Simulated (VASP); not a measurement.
# GaN in VASP: single point with PBE+D3(BJ)

Aim: the single point of GaN with PBE+D3(BJ).

All numbers are computed with VASP 6.6.1; they aren't measurements. Logs are shortened: lines on timing, memory, paths and dates and some standing lists are left out, and cuts for length are marked.

**1. The cell of the first run**

The cell holds a slab with vacuum, 2 atoms: a = 3.207 Å, b = 3.207 Å, c = 21.982 Å, α = 90.00°, β = 90.00°, γ = 120.00°.

**2. Single point, PBE+D3(BJ)**

File INCAR:

```
SYSTEM = GaN
PREC     = Accurate       ! precision mode
ENCUT    = 520            ! plane-wave cutoff, eV
EDIFF    = 1E-6           ! SCF threshold, eV
ISMEAR   = 0              ! smearing method
SIGMA    = 0.04           ! smearing width, eV
LREAL    = .FALSE.        ! projectors in reciprocal space
LASPH    = .TRUE.         ! aspherical terms in the spheres
NELM     = 120            ! most SCF steps
ALGO     = Normal         ! electronic algorithm
ISIF     = 2              ! what is computed and relaxed
LWAVE    = .FALSE.        ! write WAVECAR
LCHARG   = .FALSE.        ! write CHGCAR
LDIPOL   = .TRUE.       
IDIPOL   = 3            
DIPOL    = 0.5 0.5 0.658
GGA      = PE             ! functional
IVDW     = 12             ! dispersion correction
NBANDS   = 16             ! bands
GGA_COMPAT= .FALSE.      
NELMDL   = -8
```

File KPOINTS:

```
Automatic mesh
0
G
  12 12 1
  0 0 0
```

File POSCAR:

```
GaN
1.0
    3.2065023065      0.0000000000      0.0000000000
   -1.6032511533      2.7769124547      0.0000000000
    0.0000000000      0.0000000000     21.9819938121
Ga N
1 1
Direct
    1.0000000000      0.0000000000      0.6525025078
    0.6666666667      0.3333333333      0.6636649470
```

Potentials or basis: VASP PAW PBE potentials, release 64 (Ga_d, N).

Command:

```bash
> cat potpaw_PBE.64/Ga_d/POTCAR potpaw_PBE.64/N/POTCAR > POTCAR
> mpirun -np 1 vasp_std > vasp.out
```

OUTCAR:

```text
SYSTEM = GaN
   PREC = Accurate
   ENCUT = 520
   EDIFF = 1E-6
   ISMEAR = 0
   LREAL = .FALSE.
   LASPH = .TRUE.
   NELM = 120
   ISIF = 2
   GGA = PE
   IVDW = 12
   NELMDL = -8
 IVDW          = 12

 ion  position               nearest neighbor table
   1  0.000  0.000  0.653-   2 1.87   2 1.87   2 1.87
   2  0.667  0.333  0.664-   1 1.87   1 1.87   1 1.87

  LATTYP: Found a hexagonal cell.
 ALAT       =     3.2065023065
 C/A-ratio  =     6.8554430064

  Lattice vectors:

 A1 = (   3.2065023065,   0.0000000000,   0.0000000000)
 A2 = (  -1.6032511533,   2.7769124547,   0.0000000000)
 A3 = (   0.0000000000,   0.0000000000,  21.9819938121)

Analysis of symmetry for initial positions (statically):
=====================================================================
 Subroutine PRICEL returns:
 Original cell was already a primitive cell.

 Routine SETGRP: Setting up the symmetry group for a
 hexagonal supercell.

 Subroutine GETGRP returns: Found  6 space group operations
 (whereof  6 operations were pure point group operations)
 out of a pool of 24 trial point group operations.

The static configuration has the point symmetry C_3v.

Analysis of symmetry for dynamics (positions and initial velocities):
=====================================================================
 Subroutine PRICEL returns:
 Original cell was already a primitive cell.

 Routine SETGRP: Setting up the symmetry group for a
 hexagonal supercell.

 Subroutine GETGRP returns: Found  6 space group operations
 (whereof  6 operations were pure point group operations)
 out of a pool of 24 trial point group operations.

The dynamic configuration has the point symmetry C_3v.

 Subroutine INISYM returns: Found  6 space group operations
 (whereof  6 operations are pure point group operations),
 and found     1 'primitive' translations

----------------------------------------------------------------------------------------

                                     Primitive cell

  volume of cell :     195.7315

  direct lattice vectors                    reciprocal lattice vectors
     3.206502307  0.000000000  0.000000000     0.311866297  0.180056090  0.000000000
    -1.603251153  2.776912455  0.000000000     0.000000000  0.360112181  0.000000000
     0.000000000  0.000000000 21.981993812     0.000000000  0.000000000  0.045491779

  length of vectors
     3.206502307  3.206502307 21.981993812     0.360112181  0.360112181  0.045491779

  position of ions in fractional coordinates (direct lattice)
     0.000000000  0.000000000  0.652502508
     0.666666667  0.333333333  0.663664947

  ion indices of the primitive-cell ions
   primitive index   ion index
                 1           1
                 2           2

----------------------------------------------------------------------------------------

 KPOINTS: Automatic mesh

Automatic generation of k-mesh.
 Grid dimensions read from file:
 generate k-points for:   12   12    1

 Generating k-lattice:

  Cartesian coordinates                     Fractional coordinates (reciprocal lattice)
     0.025988858  0.015004674  0.000000000     0.083333333 -0.000000000  0.000000000
     0.000000000  0.030009348  0.000000000     0.000000000  0.083333333  0.000000000
     0.000000000  0.000000000  0.045491779     0.000000000  0.000000000  1.000000000

  Length of vectors
     0.030009348  0.030009348  0.045491779

  Shift w.r.t. Gamma in fractional coordinates (k-lattice)
     0.000000000  0.000000000  0.000000000

 Subroutine IBZKPT returns following result:
 ===========================================

 Found     19 irreducible k-points:

 Following reciprocal coordinates:
            Coordinates               Weight
  0.000000  0.000000  0.000000      1.000000
  0.083333  0.000000  0.000000      6.000000
  0.166667  0.000000  0.000000      6.000000
  0.250000  0.000000  0.000000      6.000000
  0.333333  0.000000  0.000000      6.000000
  0.416667 -0.000000  0.000000      6.000000
[... 11 lines left out ...]
  0.333333  0.250000  0.000000     12.000000
  0.333333  0.333333  0.000000      2.000000
   k-points           NKPTS =     19   k-points in BZ     NKDIM =     19   number of bands    NBANDS=     16
   number of dos      NEDOS =    301   number of ions     NIONS =      2
   total plane-waves  NPLWV =  96768
   dimension x,y,z NGX =    24 NGY =   24 NGZ =  168
   dimension x,y,z NGXF=    48 NGYF=   48 NGZF=  336
   ions per type =               1   1
   NGX,Y,Z   is equivalent  to a cutoff of  12.44, 12.44, 12.71 a.u.
   NGXF,Y,Z  is equivalent  to a cutoff of  24.89, 24.89, 25.41 a.u.
 SYSTEM =  GaN
   PREC   = accura    normal or accurate (medium, high low for compatibility)
   ISTART =      0    job   : 0-new  1-cont  2-samecut
   ICHARG =      2    charge: 1-file 2-atom 10-const
   ISPIN  =      1    spin polarized calculation?
   LNONCOLLINEAR =      F non collinear calculations
   LSORBIT =      F    spin-orbit coupling
   LASPH  =      T    aspherical Exc in radial PAW
   ENCUT  =  520.0 eV  38.22 Ry    6.18 a.u.   5.96  5.96 40.87*2*pi/ulx,y,z
   NELM   =    120;   NELMIN=  2; NELMDL= -8     # of ELM steps
   EDIFF  = 0.1E-05   stopping-criterion for ELM
   LREAL  =      F    real-space projection
   EDIFFG = 0.1E-04   stopping-criterion for IOM
   NSW    =      0    number of steps for IOM
   IBRION =     -1    ionic relax: 0-MD 1-quasi-New 2-CG
   NFREE  =      0    steps in history (QN), initial steepest desc. (CG)
   ISIF   =      2    stress and relaxation
   ISYM   =      2    0-nonsym 1-usesym 2-fastsym
   POTIM  = 0.5000    time-step for ionic-motion
   TEBEG  =    0.0;   TEEND  =   0.0 temperature during run
   PSTRESS=    0.0 pullay stress
   NELECT =      18.0000    total number of electrons
   NUPDOWN=      -1.0000    fix difference up-down
   EMIN   =  10.00;   EMAX   =-10.00  energy-range for DOS
   EFERMI =   0.00;   METHOD = LEGACY
   ISMEAR =     0;   SIGMA  =   0.04  broadening in eV -4-tet -1-fermi 0-gaus
   EFERMI_NEDOS =   21; number of points for ismear=-14 and -15
   IALGO  =     38    algorithm
   IMIX   =      4    mixing-type and parameters
     AMIX     =   0.40;   BMIX     =  1.00
     AMIX_MAG =   1.60;   BMIX_MAG =  1.00
  volume/ion in A,a.u.               =      97.87       660.43
  Fermi-wavevector in a.u.,A,eV,Ry     =   0.738945  1.396403  7.429319  0.546040
  Thomas-Fermi vector in A             =   1.832989
   LORBIT       =      0    0 simple, 1 ext, 2 COOP (PROOUT), +10 PAW based schemes
   GGA     = PE    functional components
   LHFCALC =     F    Hartree Fock is set to
   AEXX    =    0.0000 exact exchange contribution
   IVDW    =    12    specifies the selected vdW correction
   LEPSILON=     F    determine dielectric tensor
   LRPA    =     F    only Hartree local field effects (RPA)
 non-spin polarized calculation
 Gauss-broadening in eV      SIGMA  =   0.04
  energy-cutoff  :      520.00
  volume of cell :      195.73
 maximum number of plane-waves:      5316
 NGX is ok and might be reduce to    24
   NGX = 11   NGY = 11   NGZ = 81

 dipolmoment           0.000000      0.000000     -0.000000 electrons x Angstroem

 number of electron      17.9999990 magnetization

 dipolmoment           0.000000      0.000000      0.068712 electrons x Angstroem

 Free energy of the ion-electron system (eV)
  ---------------------------------------------------
  ext. energy  EPLUGINS =         0.00000000
  ---------------------------------------------------
  free energy    TOTEN  =       -11.34702275 eV

  energy without entropy =      -11.34702275  energy(sigma->0) =      -11.34702275

 E-fermi :  -4.0216     XC(G=0):  -2.0172

 val. band max:       -4.2149201624   @ k =   0.3333   0.3333   0.0000
 cond. band min:      -2.1268879920   @ k =   0.0000   0.0000   0.0000
 fundamental gap:      2.0880321705
 Fermi energy:        -4.0215776437

 k-point     1 :       0.0000    0.0000    0.0000
  band No.  band energies     occupation
      1     -19.3273      2.00000
      2     -17.5024      2.00000
      3     -17.5024      2.00000
      4     -17.2760      2.00000
      5     -17.2760      2.00000
      6     -16.6618      2.00000
[... 8 lines left out ...]
     15       2.8196      0.00000
     16       3.2482      0.00000

 k-point     2 :       0.0833    0.0000    0.0000
  band No.  band energies     occupation
      1     -19.2770      2.00000
      2     -17.5071      2.00000
      3     -17.4855      2.00000
      4     -17.2837      2.00000
      5     -17.2759      2.00000
      6     -16.6211      2.00000
[... 8 lines left out ...]
     15       2.9742      0.00000
     16       3.3289      0.00000

 k-point     3 :       0.1667    0.0000    0.0000
  band No.  band energies     occupation
      1     -19.1450      2.00000
      2     -17.5129      2.00000
      3     -17.4403      2.00000
      4     -17.3042      2.00000
      5     -17.2740      2.00000
      6     -16.4941      2.00000
[... 8 lines left out ...]
     15       3.4088      0.00000
     16       3.5542      0.00000

 k-point     4 :       0.2500    0.0000    0.0000
  band No.  band energies     occupation
      1     -18.9826      2.00000
      2     -17.5053      2.00000
      3     -17.3851      2.00000
      4     -17.3304      2.00000
      5     -17.2631      2.00000
      6     -16.2666      2.00000
[... 8 lines left out ...]
     15       3.8474      0.00000
     16       4.0255      0.00000

 k-point     5 :       0.3333    0.0000    0.0000
  band No.  band energies     occupation
      1     -18.8486      2.00000
      2     -17.4830      2.00000
      3     -17.3529      2.00000
      4     -17.3490      2.00000
      5     -17.2309      2.00000
      6     -15.9384      2.00000
[... 8 lines left out ...]
     15       4.4500      0.00000
     16       4.7282      0.00000

 k-point     6 :       0.4167   -0.0000    0.0000
  band No.  band energies     occupation
      1     -18.7718      2.00000
      2     -17.4632      2.00000
      3     -17.3636      2.00000
      4     -17.3372      2.00000
      5     -17.1912      2.00000
      6     -15.5916      2.00000
[... 8 lines left out ...]
     15       5.2871      0.00000
     16       5.6540      0.00000
[... 172 lines left out ...]
 k-point    16 :       0.4167    0.1667    0.0000
  band No.  band energies     occupation
      1     -18.7091      2.00000
      2     -17.4660      2.00000
      3     -17.3775      2.00000
      4     -17.3408      2.00000
      5     -17.1884      2.00000
      6     -15.2674      2.00000
[... 8 lines left out ...]
     15       5.9265      0.00000
     16       6.2021      0.00000

 k-point    17 :       0.2500    0.2500    0.0000
  band No.  band energies     occupation
      1     -18.7239      2.00000
      2     -17.4842      2.00000
      3     -17.3729      2.00000
      4     -17.3442      2.00000
      5     -17.2039      2.00000
      6     -15.4205      2.00000
[... 8 lines left out ...]
     15       5.3937      0.00000
     16       5.8817      0.00000

 k-point    18 :       0.3333    0.2500    0.0000
  band No.  band energies     occupation
      1     -18.6862      2.00000
      2     -17.4732      2.00000
      3     -17.3750      2.00000
      4     -17.3514      2.00000
      5     -17.1968      2.00000
      6     -15.1715      2.00000
[... 8 lines left out ...]
     15       5.9756      0.00000
     16       6.5091      0.00000

 k-point    19 :       0.3333    0.3333    0.0000
  band No.  band energies     occupation
      1     -18.6699      2.00000
      2     -17.4721      2.00000
      3     -17.3675      2.00000
      4     -17.3638      2.00000
      5     -17.1986      2.00000
      6     -15.0703      2.00000
[... 8 lines left out ...]
     15       6.7816      0.00000
     16       7.0108      0.00000

------------------------ aborting loop because EDIFF is reached ----------------------------------------

 vacuum level on the upper side and lower side of the slab       (xc-potential included)         0.670        -0.693

 Edisp (eV)   -0.17687

 E8    (eV) :    -0.0751

  FORCE on cell =-STRESS in cart. coord.  units (eV):
  Direction    XX          YY          ZZ          XY          YZ          ZX
  --------------------------------------------------------------------------------------
  -------------------------------------------------------------------------------------
  Total      -0.29484    -0.29484    -0.23546     0.00000     0.00000    -0.00000
  in kB      -2.41341    -2.41341    -1.92739     0.00000     0.00000    -0.00000
  external pressure =       -2.25 kB  Pullay stress =        0.00 kB

 VOLUME and BASIS-vectors are now :
 -----------------------------------------------------------------------------
  energy-cutoff  :      520.00
  volume of cell :      195.73
      direct lattice vectors                 reciprocal lattice vectors
     3.206502307  0.000000000  0.000000000     0.311866297  0.180056090  0.000000000
    -1.603251153  2.776912455  0.000000000     0.000000000  0.360112181  0.000000000
     0.000000000  0.000000000 21.981993812     0.000000000  0.000000000  0.045491779

 POSITION                                       TOTAL-FORCE (eV/Angst)
 -----------------------------------------------------------------------------------
      0.00000      0.00000     14.34331        -0.000000      0.000000      0.900035
      1.60325      0.92564     14.58868         0.000000     -0.000000     -0.900035
 -----------------------------------------------------------------------------------
    total drift:                               -0.000001      0.000001      0.002030

  FREE ENERGIE OF THE ION-ELECTRON SYSTEM (eV)
  ---------------------------------------------------
  free  energy   TOTEN  =       -11.5238912160 eV

  energy  without entropy=      -11.5238912160  energy(sigma->0) =      -11.52389122

 vacuum level on the upper side and lower side of the slab         1.892         0.494
```

Run time: 83 s. Hardware: 1 thread of Intel Xeon Platinum 8259CL at 2.50GHz (Skylake/Cascade Lake), shared host; peak memory 0.31 GiB.

Results:

| Quantity | Value |
| --- | --- |
| Free energy | -11.5239 eV |
| Largest force | 0.900 eV/Å |
| Band gap on the k mesh | 2.09 eV (least direct gap 2.26 eV) |
| Dispersion energy per atom | -0.088 eV |

Forces on the atoms (eV/Å):
```
Ga   0.000  0.000  0.900
N    0.000  0.000 -0.900
```
